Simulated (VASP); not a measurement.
# Ti (P6_3/mmc) in VASP: single point with BLYP

Aim: the single point of Ti with BLYP.

Everything below comes from runs of VASP 6.6.1. Logs are shortened: lines on timing, memory, paths and dates and some standing lists are left out, and cuts for length are marked.

### 1 The cell of the first run

It takes space group P6_3/mmc (No. 194, hexagonal). The conventional cell has a = 2.950 Å, b = 2.950 Å, c = 4.680 Å, α = 90.00°, β = 90.00°, γ = 120.00°. Ti (site symmetry -6m2) has 12 Ti at 2.89 to 2.95 Å within 3.8 Å.

### 2 Single point, BLYP

File INCAR:

```
SYSTEM = Ti
PREC     = Accurate       ! precision mode
ENCUT    = 500            ! plane-wave cutoff, eV
EDIFF    = 1E-6           ! SCF threshold, eV
ISMEAR   = 1              ! smearing method
SIGMA    = 0.1            ! smearing width, eV
LREAL    = .FALSE.        ! projectors in reciprocal space
LASPH    = .TRUE.         ! aspherical terms in the spheres
NELM     = 120            ! most SCF steps
ALGO     = Normal         ! electronic algorithm
ISIF     = 2              ! what is computed and relaxed
LWAVE    = .FALSE.        ! write WAVECAR
LCHARG   = .TRUE.         ! write CHGCAR
GGA      = B5             ! functional
ALDAX    = 1.0          
AGGAX    = 1.0          
AGGAC    = 1.0          
ALDAC    = 0.0          
LELF     = .TRUE.         ! ELF
LVHAR    = .TRUE.       
NBANDS   = 19             ! bands
GGA_COMPAT= .FALSE.
```

File KPOINTS:

```
Automatic mesh
0
G
  13 13 7
  0 0 0
```

File POSCAR:

```
Ti
1.0
    2.9500000000      0.0000000000      0.0000000000
   -1.4750000000      2.5547750000      0.0000000000
    0.0000000000      0.0000000000      4.6800000000
Ti
2
Direct
    0.3333333333      0.6666666667      0.2500000000
    0.6666666667      0.3333333333      0.7500000000
```

Potentials or basis: VASP PAW PBE potentials, release 64 (Ti_sv).

Started as:

```bash
cat potpaw_PBE.64/Ti_sv/POTCAR > POTCAR
mpirun -np 1 vasp_std > vasp.out
```

OUTCAR:

```text
SYSTEM = Ti
   PREC = Accurate
   ENCUT = 500
   EDIFF = 1E-6
   ISMEAR = 1
   LREAL = .FALSE.
   LASPH = .TRUE.
   NELM = 120
   ISIF = 2
   GGA = B5

 ion  position               nearest neighbor table
   1  0.333  0.667  0.250-   2 2.89   2 2.89   2 2.89   2 2.89   2 2.89   2 2.89
   2  0.667  0.333  0.750-   1 2.89   1 2.89   1 2.89   1 2.89   1 2.89   1 2.89

  LATTYP: Found a hexagonal cell.
 ALAT       =     2.9500000000
 C/A-ratio  =     1.5864406780

  Lattice vectors:

 A1 = (   2.9500000000,   0.0000000000,   0.0000000000)
 A2 = (  -1.4750000000,   2.5547750000,   0.0000000000)
 A3 = (   0.0000000000,   0.0000000000,   4.6800000000)

Analysis of symmetry for initial positions (statically):
=====================================================================
 Subroutine PRICEL returns:
 Original cell was already a primitive cell.

 Routine SETGRP: Setting up the symmetry group for a
 hexagonal supercell.

 Subroutine GETGRP returns: Found 24 space group operations
 (whereof 12 operations were pure point group operations)
 out of a pool of 24 trial point group operations.

The static configuration has the point symmetry D_3d.
 The point group associated with its full space group is D_6h.

Analysis of symmetry for dynamics (positions and initial velocities):
=====================================================================
 Subroutine PRICEL returns:
 Original cell was already a primitive cell.

 Routine SETGRP: Setting up the symmetry group for a
 hexagonal supercell.

 Subroutine GETGRP returns: Found 24 space group operations
 (whereof 12 operations were pure point group operations)
 out of a pool of 24 trial point group operations.

The dynamic configuration has the point symmetry D_3d.
 The point group associated with its full space group is D_6h.

 Subroutine INISYM returns: Found 24 space group operations
 (whereof 12 operations are pure point group operations),
 and found     1 'primitive' translations

----------------------------------------------------------------------------------------

                                     Primitive cell

  volume of cell :      35.2712

  direct lattice vectors                    reciprocal lattice vectors
     2.950000000  0.000000000  0.000000000     0.338983051  0.195711951  0.000000000
    -1.475000000  2.554775000  0.000000000     0.000000000  0.391423902  0.000000000
     0.000000000  0.000000000  4.680000000     0.000000000  0.000000000  0.213675214

  length of vectors
     2.950000000  2.950000051  4.680000000     0.391423909  0.391423902  0.213675214

  position of ions in fractional coordinates (direct lattice)
     0.333333333  0.666666667  0.250000000
     0.666666667  0.333333333  0.750000000

  ion indices of the primitive-cell ions
   primitive index   ion index
                 1           1
                 2           2

----------------------------------------------------------------------------------------

 KPOINTS: Automatic mesh

Automatic generation of k-mesh.
 Grid dimensions read from file:
 generate k-points for:   13   13    7

 Generating k-lattice:

  Cartesian coordinates                     Fractional coordinates (reciprocal lattice)
     0.026075619  0.015054765  0.000000000     0.076923077  0.000000000  0.000000000
     0.000000000  0.030109531  0.000000000     0.000000000  0.076923077  0.000000000
     0.000000000  0.000000000  0.030525031     0.000000000  0.000000000  0.142857143

  Length of vectors
     0.030109531  0.030109531  0.030525031

  Shift w.r.t. Gamma in fractional coordinates (k-lattice)
     0.000000000  0.000000000  0.000000000

 Subroutine IBZKPT returns following result:
 ===========================================

 Found     84 irreducible k-points:

 Following reciprocal coordinates:
            Coordinates               Weight
  0.000000  0.000000  0.000000      1.000000
  0.076923  0.000000  0.000000      6.000000
  0.153846  0.000000  0.000000      6.000000
  0.230769  0.000000  0.000000      6.000000
  0.307692  0.000000  0.000000      6.000000
  0.384615 -0.000000  0.000000      6.000000
[... 16 lines left out ...]
  0.076923  0.000000  0.142857     12.000000
  0.153846  0.000000  0.142857     12.000000
 [... further k-points ...]
   k-points           NKPTS =     84   k-points in BZ     NKDIM =     84   number of bands    NBANDS=     19
   number of dos      NEDOS =    301   number of ions     NIONS =      2
   total plane-waves  NPLWV =  20736
   dimension x,y,z NGX =    24 NGY =   24 NGZ =   36
   dimension x,y,z NGXF=    48 NGYF=   48 NGZF=   72
   ions per type =               2
   NGX,Y,Z   is equivalent  to a cutoff of  13.53, 13.53, 12.79 a.u.
   NGXF,Y,Z  is equivalent  to a cutoff of  27.05, 27.05, 25.58 a.u.
 SYSTEM =  Ti
   PREC   = accura    normal or accurate (medium, high low for compatibility)
   ISTART =      0    job   : 0-new  1-cont  2-samecut
   ICHARG =      2    charge: 1-file 2-atom 10-const
   ISPIN  =      1    spin polarized calculation?
   LNONCOLLINEAR =      F non collinear calculations
   LSORBIT =      F    spin-orbit coupling
   LASPH  =      T    aspherical Exc in radial PAW
   ENCUT  =  500.0 eV  36.75 Ry    6.06 a.u.   5.38  5.38  8.53*2*pi/ulx,y,z
   NELM   =    120;   NELMIN=  2; NELMDL= -5     # of ELM steps
   EDIFF  = 0.1E-05   stopping-criterion for ELM
   LREAL  =      F    real-space projection
   EDIFFG = 0.1E-04   stopping-criterion for IOM
   NSW    =      0    number of steps for IOM
   IBRION =     -1    ionic relax: 0-MD 1-quasi-New 2-CG
   NFREE  =      0    steps in history (QN), initial steepest desc. (CG)
   ISIF   =      2    stress and relaxation
   ISYM   =      2    0-nonsym 1-usesym 2-fastsym
   POTIM  = 0.5000    time-step for ionic-motion
   TEBEG  =    0.0;   TEEND  =   0.0 temperature during run
   PSTRESS=    0.0 pullay stress
   NELECT =      24.0000    total number of electrons
   NUPDOWN=      -1.0000    fix difference up-down
   EMIN   =  10.00;   EMAX   =-10.00  energy-range for DOS
   EFERMI =   0.00;   METHOD = LEGACY
   ISMEAR =     1;   SIGMA  =   0.10  broadening in eV -4-tet -1-fermi 0-gaus
   EFERMI_NEDOS =   21; number of points for ismear=-14 and -15
   IALGO  =     38    algorithm
   IMIX   =      4    mixing-type and parameters
     AMIX     =   0.40;   BMIX     =  1.00
     AMIX_MAG =   1.60;   BMIX_MAG =  1.00
  volume/ion in A,a.u.               =      17.64       119.01
  Fermi-wavevector in a.u.,A,eV,Ry     =   1.439920  2.721054 28.209911  2.073370
  Thomas-Fermi vector in A             =   2.558722
   LORBIT       =      0    0 simple, 1 ext, 2 COOP (PROOUT), +10 PAW based schemes
   GGA     = B5    functional components
   LHFCALC =     F    Hartree Fock is set to
   AEXX    =    0.0000 exact exchange contribution
   IVDW    =     0    specifies the selected vdW correction
   LEPSILON=     F    determine dielectric tensor
   LRPA    =     F    only Hartree local field effects (RPA)
 non-spin polarized calculation
 Methfessel and Paxton  Order N= 1 SIGMA  =   0.10
  energy-cutoff  :      500.00
  volume of cell :       35.27
 maximum number of plane-waves:       929
 NGX is ok and might be reduce to    24

 number of electron      24.0000002 magnetization

 Free energy of the ion-electron system (eV)
  ---------------------------------------------------
  ext. energy  EPLUGINS =         0.00000000
  ---------------------------------------------------
  free energy    TOTEN  =       -13.53747724 eV

  energy without entropy =      -13.53776073  energy(sigma->0) =      -13.53757174

 E-fermi :   8.6440     XC(G=0): -10.8915

 val. band max:        8.6433903283   @ k =   0.3077   0.2308   0.4286
 cond. band min:       8.6525993467   @ k =   0.1538   0.0000   0.0000
 fundamental gap:      0.0092090184
 Fermi energy:         8.6439603452

 k-point     1 :       0.0000    0.0000    0.0000
  band No.  band energies     occupation
      1     -48.0380      2.00000
      2     -47.9074      2.00000
      3     -24.7782      2.00000
      4     -24.1613      2.00000
      5     -24.1613      2.00000
      6     -24.1028      2.00000
[... 11 lines left out ...]
     18      10.1596     -0.00000
     19      11.6331      0.00000

 k-point     2 :       0.0769    0.0000    0.0000
  band No.  band energies     occupation
      1     -48.0324      2.00000
      2     -47.9051      2.00000
      3     -24.7658      2.00000
      4     -24.1867      2.00000
      5     -24.1698      2.00000
      6     -24.1080      2.00000
[... 11 lines left out ...]
     18      10.0715     -0.00000
     19      11.6798      0.00000

 k-point     3 :       0.1538    0.0000    0.0000
  band No.  band energies     occupation
      1     -48.0166      2.00000
      2     -47.8992      2.00000
      3     -24.7302      2.00000
      4     -24.2578      2.00000
      5     -24.1927      2.00000
      6     -24.1642      2.00000
[... 11 lines left out ...]
     18      10.1948     -0.00000
     19      11.7822      0.00000

 k-point     4 :       0.2308    0.0000    0.0000
  band No.  band energies     occupation
      1     -47.9935      2.00000
      2     -47.8915      2.00000
      3     -24.6757      2.00000
      4     -24.3589      2.00000
      5     -24.2633      2.00000
      6     -24.2239      2.00000
[... 407 lines left out ...]
     18      10.3368     -0.00000
     19      11.6391      0.00000

 k-point    23 :       0.0769    0.0000    0.1429
  band No.  band energies     occupation
      1     -48.0262      2.00000
      2     -47.9115      2.00000
      3     -24.7351      2.00000
      4     -24.1814      2.00000
      5     -24.1648      2.00000
      6     -24.1501      2.00000
[... 11 lines left out ...]
     18      10.2948     -0.00000
     19      11.6769      0.00000

 k-point    24 :       0.1538    0.0000    0.1429
  band No.  band energies     occupation
      1     -48.0109      2.00000
      2     -47.9050      2.00000
      3     -24.7045      2.00000
      4     -24.2507      2.00000
      5     -24.2020      2.00000
      6     -24.1871      2.00000
[... 11 lines left out ...]
     18      10.3080     -0.00000
     19      11.7590      0.00000

 [... further k-points ...]

------------------------ aborting loop because EDIFF is reached ----------------------------------------

  FORCE on cell =-STRESS in cart. coord.  units (eV):
  Direction    XX          YY          ZZ          XY          YZ          ZX
  --------------------------------------------------------------------------------------
  -------------------------------------------------------------------------------------
  Total        0.1797506      0.1797506      0.1973607     -0.0000000      0.0000000      0.0000000
  in kB        8.1650781      8.1650784      8.9650110     -0.0000000      0.0000000      0.0000000
  external PRESSURE =       8.4317225 kB  Pullay stress =       0.0000000 kB

 VOLUME and BASIS-vectors are now :
 -----------------------------------------------------------------------------
  energy-cutoff  :      500.00
  volume of cell :       35.27
      direct lattice vectors                 reciprocal lattice vectors
     2.950000000  0.000000000  0.000000000     0.338983051  0.195711951  0.000000000
    -1.475000000  2.554775000  0.000000000     0.000000000  0.391423902  0.000000000
     0.000000000  0.000000000  4.680000000     0.000000000  0.000000000  0.213675214

 POSITION                                       TOTAL-FORCE (eV/Angst)
 -----------------------------------------------------------------------------------
     -0.00000      1.70318      1.17000         0.000000     -0.000000      0.000000
      1.47500      0.85159      3.51000        -0.000000      0.000000      0.000000
 -----------------------------------------------------------------------------------
    total drift:                               -0.000000      0.000000     -0.000000

  FREE ENERGIE OF THE ION-ELECTRON SYSTEM (eV)
  ---------------------------------------------------
  free  energy   TOTEN  =       -13.5374772401 eV

  energy  without entropy=      -13.5377607264  energy(sigma->0) =      -13.53757174
```

Wall time 78 s (1 thread of Intel Xeon (Emerald Rapids), shared host); peak memory 0.18 GiB.

What came out:

| Quantity | Value |
| --- | --- |
| Free energy | -13.5375 eV |
| Pressure | 0.8 GPa |
| Band gap on the k mesh | zero (bands 12 and 13 overlap by 1.02 eV) |

Levels at points of the mesh, in eV from the Fermi level:
| k point | band 8 | band 9 | band 10 | band 11 | band 12 | band 13 | band 14 | band 15 | band 16 | band 17 |
| --- | --- | --- | --- | --- | --- | --- | --- | --- | --- | --- |
| (0.00, 0.00, 0.00) | -32.71 | -5.99 | -2.64 | 0.69 | 0.69 | 0.77 | 0.91 | 1.16 | 1.16 | 1.52 |

Caveat: the PAW data sets were made with another functional, which shifts forces and pressure a little.
